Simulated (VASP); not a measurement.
# Al (P-1) in VASP: single point with PBEsol

Aim: the single point of Al with PBEsol.

All numbers are computed with VASP 6.6.1; they aren't measurements. Logs are shortened: lines on timing, memory, paths and dates and some standing lists are left out, and cuts for length are marked.

**1. The cell of the first run**

The typed cell holds 4 atoms: a = 2.782 Å, b = 2.782 Å, c = 9.155 Å, α = 92.32°, β = 83.02°, γ = 109.47°.

**2. Single point, PBEsol (the part above a cut slid along it)**

File INCAR:

```
ALGO = Normal ; EDIFF = 1E-6
ENCUT = 500 ; GGA = PS
GGA_COMPAT = False ; ISIF = 2
ISMEAR = 0 ; LASPH = True
LCHARG = True ; LELF = True
LREAL = False ; LVHAR = True
LWAVE = False ; NBANDS = 14
NELM = 120 ; PREC = Accurate
SIGMA = 0.15
```

File KPOINTS:

```
k-points
0
Gamma
  22 22 7
```

File POSCAR:

```
Al
1.0
   -1.6064390039      1.6064390039     -1.6064390039
   -1.6064390039     -1.6064390039      1.6064390039
   -0.6425756016      7.0683316171      5.7831804139
Al
4
Direct
   -0.3500000000      0.0000000000      0.8750000000
    0.4500000000      0.5000000000      0.1250000000
   -0.1500000000      0.0000000000      0.3750000000
    0.2500000000      0.5000000000      0.6250000000
```

Potentials or basis: VASP PAW PBE potentials, release 64 (Al).

Launch:

```sh
$ cat potpaw_PBE.64/Al/POTCAR > POTCAR
$ mpirun -np 1 vasp_std > vasp.out
```

OUTCAR:

```text
EDIFF = 1E-6
   ENCUT = 500
   GGA = PS
   ISIF = 2
   ISMEAR = 0
   LASPH = True
   LREAL = False
   NELM = 120
   PREC = Accurate

 ion  position               nearest neighbor table
   1  0.650  0.000  0.875-   2 2.63   2 2.73   4 2.78   4 2.78   4 3.21   4 3.21   2 3.32
   2  0.450  0.500  0.125-   1 2.63   1 2.73   3 2.78   3 2.78   3 3.21   3 3.21   1 3.32
   3  0.850  0.000  0.375-   2 2.78   4 2.78   2 2.78   4 2.78   4 3.21   2 3.21   2 3.21   4 3.21

   4  0.250  0.500  0.625-   3 2.78   1 2.78   3 2.78   1 2.78   1 3.21   3 3.21   1 3.21   3 3.21

  LATTYP: Found a triclinic cell.
 ALAT       =     3.2128780078
 B/A-ratio  =     0.8660254038
 C/A-ratio  =     2.9444863728
 COS(alpha) =     0.0196078431
 COS(beta)  =     0.2377324638
 COS(gamma) =     0.5773502692

  Lattice vectors:

 A1 = (   3.2128780078,   0.0000000000,   0.0000000000)
 A2 = (   1.6064390039,  -1.6064390039,   1.6064390039)
 A3 = (   2.2490146055,  -5.4618926132,  -7.3896194178)

Analysis of symmetry for initial positions (statically):
=====================================================================
 Subroutine PRICEL returns:
 Original cell was already a primitive cell.

 Routine SETGRP: Setting up the symmetry group for a
 triclinic supercell.

 Subroutine GETGRP returns: Found  2 space group operations
 (whereof  1 operations were pure point group operations)
 out of a pool of  2 trial point group operations.

The static configuration has the point symmetry C_1 .
 The point group associated with its full space group is S_2 .

Analysis of symmetry for dynamics (positions and initial velocities):
=====================================================================
 Subroutine PRICEL returns:
 Original cell was already a primitive cell.

 Routine SETGRP: Setting up the symmetry group for a
 triclinic supercell.

 Subroutine GETGRP returns: Found  2 space group operations
 (whereof  1 operations were pure point group operations)
 out of a pool of  2 trial point group operations.

The dynamic configuration has the point symmetry C_1 .
 The point group associated with its full space group is S_2 .

 Subroutine INISYM returns: Found  2 space group operations
 (whereof  1 operations are pure point group operations),
 and found     1 'primitive' translations

----------------------------------------------------------------------------------------

                                     Primitive cell

  volume of cell :      66.3304

  direct lattice vectors                    reciprocal lattice vectors
    -1.606439004  1.606439004 -1.606439004    -0.311247423  0.124498969 -0.186748454
    -1.606439004 -1.606439004  1.606439004    -0.311247423 -0.155623711  0.155623711
    -0.642575602  7.068331617  5.783180414     0.000000000  0.077811856  0.077811856

  length of vectors
     2.782433974  2.782433974  9.155293057     0.383731594  0.381198685  0.110042582

  position of ions in fractional coordinates (direct lattice)
     0.650000000  0.000000000  0.875000000
     0.450000000  0.500000000  0.125000000
     0.850000000  0.000000000  0.375000000
     0.250000000  0.500000000  0.625000000

  ion indices of the primitive-cell ions
   primitive index   ion index
                 1           1
                 2           2
                 3           3
                 4           4

----------------------------------------------------------------------------------------

 KPOINTS: k-points

Automatic generation of k-mesh.
 Grid dimensions read from file:
 generate k-points for:   22   22    7

 Generating k-lattice:

  Cartesian coordinates                     Fractional coordinates (reciprocal lattice)
    -0.014147610  0.005659044 -0.008488566     0.045454545 -0.000000000  0.000000000
    -0.014147610 -0.007073805  0.007073805     0.000000000  0.045454545  0.000000000
     0.000000000  0.011115979  0.011115979     0.000000000  0.000000000  0.142857143

  Length of vectors
     0.017442345  0.017327213  0.015720369

  Shift w.r.t. Gamma in fractional coordinates (k-lattice)
     0.000000000  0.000000000  0.000000000

 Subroutine IBZKPT returns following result:
 ===========================================

 Found   1696 irreducible k-points:

 Following reciprocal coordinates:
            Coordinates               Weight
  0.000000  0.000000  0.000000      1.000000
  0.045455  0.000000  0.000000      2.000000
  0.090909  0.000000  0.000000      2.000000
  0.136364 -0.000000  0.000000      2.000000
  0.181818 -0.000000  0.000000      2.000000
  0.227273 -0.000000 -0.000000      2.000000
[... 16 lines left out ...]
  0.454545  0.045455 -0.000000      2.000000
  0.500000  0.045455 -0.000000      2.000000
 [... further k-points ...]
   k-points           NKPTS =   1696   k-points in BZ     NKDIM =   1696   number of bands    NBANDS=     14
   number of dos      NEDOS =    301   number of ions     NIONS =      4
   total plane-waves  NPLWV =  28000
   dimension x,y,z NGX =    20 NGY =   20 NGZ =   70
   dimension x,y,z NGXF=    40 NGYF=   40 NGZF=  140
   ions per type =               4
   NGX,Y,Z   is equivalent  to a cutoff of  11.95, 11.95, 12.71 a.u.
   NGXF,Y,Z  is equivalent  to a cutoff of  23.90, 23.90, 25.42 a.u.
 SYSTEM =  unknown system
   PREC   = accura    normal or accurate (medium, high low for compatibility)
   ISTART =      0    job   : 0-new  1-cont  2-samecut
   ICHARG =      2    charge: 1-file 2-atom 10-const
   ISPIN  =      1    spin polarized calculation?
   LNONCOLLINEAR =      F non collinear calculations
   LSORBIT =      F    spin-orbit coupling
   LASPH  =      T    aspherical Exc in radial PAW
   ENCUT  =  500.0 eV  36.75 Ry    6.06 a.u.   5.07  5.07 16.69*2*pi/ulx,y,z
   NELM   =    120;   NELMIN=  2; NELMDL= -5     # of ELM steps
   EDIFF  = 0.1E-05   stopping-criterion for ELM
   LREAL  =      F    real-space projection
   EDIFFG = 0.1E-04   stopping-criterion for IOM
   NSW    =      0    number of steps for IOM
   IBRION =     -1    ionic relax: 0-MD 1-quasi-New 2-CG
   NFREE  =      0    steps in history (QN), initial steepest desc. (CG)
   ISIF   =      2    stress and relaxation
   ISYM   =      2    0-nonsym 1-usesym 2-fastsym
   POTIM  = 0.5000    time-step for ionic-motion
   TEBEG  =    0.0;   TEEND  =   0.0 temperature during run
   PSTRESS=    0.0 pullay stress
   NELECT =      12.0000    total number of electrons
   NUPDOWN=      -1.0000    fix difference up-down
   EMIN   =  10.00;   EMAX   =-10.00  energy-range for DOS
   EFERMI =   0.00;   METHOD = LEGACY
   ISMEAR =     0;   SIGMA  =   0.15  broadening in eV -4-tet -1-fermi 0-gaus
   EFERMI_NEDOS =   21; number of points for ismear=-14 and -15
   IALGO  =     38    algorithm
   IMIX   =      4    mixing-type and parameters
     AMIX     =   0.40;   BMIX     =  1.00
     AMIX_MAG =   1.60;   BMIX_MAG =  1.00
  volume/ion in A,a.u.               =      16.58       111.90
  Fermi-wavevector in a.u.,A,eV,Ry     =   0.925901  1.749698 11.664164  0.857292
  Thomas-Fermi vector in A             =   2.051805
   LORBIT       =      0    0 simple, 1 ext, 2 COOP (PROOUT), +10 PAW based schemes
   GGA     = PS    functional components
   LHFCALC =     F    Hartree Fock is set to
   AEXX    =    0.0000 exact exchange contribution
   IVDW    =     0    specifies the selected vdW correction
   LEPSILON=     F    determine dielectric tensor
   LRPA    =     F    only Hartree local field effects (RPA)
 non-spin polarized calculation
 Gauss-broadening in eV      SIGMA  =   0.15
  energy-cutoff  :      500.00
  volume of cell :       66.33
 maximum number of plane-waves:      1712
   NGX = 11   NGY = 11   NGZ = 33

 number of electron      12.0000000 magnetization

 Free energy of the ion-electron system (eV)
  ---------------------------------------------------
  ext. energy  EPLUGINS =         0.00000000
  ---------------------------------------------------
  free energy    TOTEN  =       -15.95625895 eV

  energy without entropy =      -15.93784194  energy(sigma->0) =      -15.94705045

 E-fermi :   7.8717     XC(G=0): -10.2364

 val. band max:        7.8693876867   @ k =  -0.2273   0.5000   0.2857
 cond. band min:       7.8721351616   @ k =  -0.4091  -0.2727   0.2857
 fundamental gap:      0.0027474749
 Fermi energy:         7.8716640299

 k-point     1 :       0.0000    0.0000    0.0000
  band No.  band energies     occupation
      1      -3.2024      2.00000
      2      -1.4232      2.00000
      3      -1.4190      2.00000
      4       3.5680      2.00000
      5       4.0442      2.00000
      6      12.0728      0.00000
      7      12.1731      0.00000
      8      16.1946      0.00000
      9      16.2984      0.00000
     10      16.9649      0.00000
     11      17.0614      0.00000
     12      17.5609      0.00000
     13      18.0845      0.00000
     14      18.3797      0.00000

 k-point     2 :       0.0455    0.0000    0.0000
  band No.  band energies     occupation
      1      -3.1575      2.00000
      2      -1.4411      2.00000
      3      -1.3124      2.00000
      4       3.5790      2.00000
      5       4.1185      2.00000
      6      11.9724      0.00000
      7      12.3352      0.00000
      8      15.2902      0.00000
      9      15.7540      0.00000
     10      16.2239      0.00000
     11      17.4716      0.00000
     12      17.6373      0.00000
     13      17.7335      0.00000
     14      18.4159      0.00000

 k-point     3 :       0.0909    0.0000    0.0000
  band No.  band energies     occupation
      1      -3.0226      2.00000
      2      -1.3722      2.00000
      3      -1.1152      2.00000
      4       3.6291      2.00000
      5       4.3240      2.00000
      6      11.8851      0.00000
      7      12.5709      0.00000
      8      13.8611      0.00000
      9      14.3623      0.00000
     10      15.9159      0.00000
     11      16.4493      0.00000
     12      17.2206      0.00000
     13      17.5602      0.00000
     14      17.7067      0.00000

 k-point     4 :       0.1364   -0.0000    0.0000
  band No.  band energies     occupation
      1      -2.7982      2.00000
      2      -1.2146      2.00000
      3      -0.8298      2.00000
      4       3.7419      2.00000
      5       4.6361      2.00000
      6      11.7130      0.00000
      7      12.4209      0.00000
      8      12.5729      0.00000
      9      13.3732      0.00000
     10      14.9485      0.00000
     11      15.6433      0.00000
     12      16.3275      0.00000
     13      17.0110      0.00000
     14      17.2970      0.00000

 k-point     5 :       0.1818   -0.0000    0.0000
  band No.  band energies     occupation
      1      -2.4847      2.00000
      2      -0.9686      2.00000
      3      -0.4568      2.00000
      4       3.9291      2.00000
      5       5.0402      2.00000
      6      10.6838      0.00000
      7      11.2315      0.00000
      8      12.2176      0.00000
      9      13.2872      0.00000
     10      13.7568      0.00000
     11      15.0236      0.00000
[... 276 lines left out ...]
 k-point    22 :       0.4091    0.0455   -0.0000
  band No.  band energies     occupation
      1       0.6928      2.00000
      2       1.8591      2.00000
      3       2.9681      2.00000
      4       3.8900      2.00000
      5       4.7580      2.00000
      6       6.3147      2.00000
      7       6.5763      2.00000
      8       8.7238      0.00000
      9       9.0890      0.00000
     10      12.1406      0.00000
     11      13.6718      0.00000
     12      14.0636      0.00000
     13      14.4802      0.00000
     14      15.7769      0.00000

 k-point    23 :       0.4545    0.0455   -0.0000
  band No.  band energies     occupation
      1       1.5405      2.00000
      2       2.5952      2.00000
      3       2.8999      2.00000
      4       3.7039      2.00000
      5       3.9400      2.00000
      6       5.3865      2.00000
      7       7.1156      2.00000
      8       8.1981      0.00208
      9       9.6614      0.00000
     10      11.0980      0.00000
     11      13.8315      0.00000
     12      14.3938      0.00000
     13      14.6330      0.00000
     14      15.9696      0.00000

 k-point    24 :       0.5000    0.0455   -0.0000
  band No.  band energies     occupation
      1       1.8379      2.00000
      2       2.4857      2.00000
      3       2.9278      2.00000
      4       3.5104      2.00000
      5       4.1603      2.00000
      6       5.0675      2.00000
      7       7.2611      2.00000
      8       8.0251      0.14805
      9      10.0297      0.00000
     10      10.7176      0.00000
     11      13.9889      0.00000
     12      14.3435      0.00000
     13      15.1701      0.00000
     14      16.0562      0.00000

 [... further k-points ...]

------------------------ aborting loop because EDIFF is reached ----------------------------------------

  FORCE on cell =-STRESS in cart. coord.  units (eV):
  Direction    XX          YY          ZZ          XY          YZ          ZX
  --------------------------------------------------------------------------------------
  -------------------------------------------------------------------------------------
  Total       -0.3696423      0.9093257      0.5530712      0.2898818      0.1038273      0.1515311
  in kB       -8.9285209     21.9642986     13.3591520      7.0019482      2.5078960      3.6601568
  external PRESSURE =       8.7983099 kB  Pullay stress =       0.0000000 kB

 VOLUME and BASIS-vectors are now :
 -----------------------------------------------------------------------------
  energy-cutoff  :      500.00
  volume of cell :       66.33
      direct lattice vectors                 reciprocal lattice vectors
    -1.606439004  1.606439004 -1.606439004    -0.311247423  0.124498969 -0.186748454
    -1.606439004 -1.606439004  1.606439004    -0.311247423 -0.155623711  0.155623711
    -0.642575602  7.068331617  5.783180414     0.000000000  0.077811856  0.077811856

 POSITION                                       TOTAL-FORCE (eV/Angst)
 -----------------------------------------------------------------------------------
     -1.60644      7.22898      4.01610        -0.160150     -0.329585     -0.221615
     -1.60644      0.80322      0.80322         0.160150      0.329585      0.221615
     -1.60644      4.01610      0.80322        -0.005187     -0.013641     -0.028652
     -1.60644      4.01610      4.01610         0.005187      0.013641      0.028652
 -----------------------------------------------------------------------------------
    total drift:                               -0.000000      0.000000     -0.000000

  FREE ENERGIE OF THE ION-ELECTRON SYSTEM (eV)
  ---------------------------------------------------
  free  energy   TOTEN  =       -15.9562589543 eV

  energy  without entropy=      -15.9378419419  energy(sigma->0) =      -15.94705045
```

It took 18 min on 1 thread of Oxide Virtual Turin-like, shared host; peak memory 1 GiB.

What came out:

```yaml
Free_energy: -15.9563 eV
Pressure: 0.9 GPa
Largest_force: 0.428 eV/Å
Band_gap_on_the_k_mesh: zero (bands 6 and 7 overlap by 6.77 eV)
```

Forces on the atoms (eV/Å):
```
Al  -0.160 -0.330 -0.222
Al   0.160  0.330  0.222
Al  -0.005 -0.014 -0.029
Al   0.005  0.014  0.029
```

Caveat: the cell differs from its parent crystal (the part above a cut slid along it); the PAW data sets were made with another functional, which shifts forces and pressure a little.
